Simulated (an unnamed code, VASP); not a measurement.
# Na2H3 in VASP and in the unnamed code

```
CELL_PARAMETERS angstrom
1.66037 0.95862 5.87220
-1.66037 0.95862 5.87220
0.00000 -1.91724 5.87220
ATOMIC_POSITIONS crystal
Na 0.41379 0.41379 0.41379
Na 0.58621 0.58621 0.58621
H 0.00000 0.00000 0.00000
H 0.16857 0.16857 0.16857
H 0.83143 0.83143 0.83143
```

Alike in both runs: functional PBE; k mesh 6 × 6 × 6; occupations gaussian, width 0.1 eV; no spin polarisation.

The unnamed code relaxed the structure, and its values are those at the end. VASP's run is a single point on that final structure, the one shown.

```csv
,VASP,unnamed code
version,VASP 6.6.1,unnamed code
potentials or method,"VASP PAW PBE potentials, release 64 (Na_pv, H)","scalar-relativistic, plane waves, PAW"
plane-wave cutoff (eV),520,420
valence electrons in the cell,17,21
```

|  | VASP | unnamed code | unnamed code less VASP |
| --- | --- | --- | --- |
| gap on the k mesh at the Fermi level (eV) | none | none | - |
| pressure (GPa) | 0.0 | 0.1 | +0.05 |
| rms of the force components (eV/Å) | 0.005 | 0.005 | -0.0001 |

A gap of «none» marks a metal or a gap that the smearing closes. VASP's potentials hold 17 valence electrons a cell and the unnamed code's 21, so a difference there can come from the potentials and not from the codes.

The k mesh is coarse, so the values compare programs but aren't converged.

How long it took:

- unnamed code: 23 s of wall time on 1 thread of an Intel Xeon Platinum 8259CL (Skylake/Cascade Lake), started by `dft run input.yaml --threads 1 --pin off --max-ram 2560MiB --backend cpu --events-out ev --progress --plain --runs-dir out`.

Each time is that of a single run on a host shared with other jobs, which can slow it. The unnamed code's time covers its whole relaxation, of 9 steps. The unnamed code was a development build.
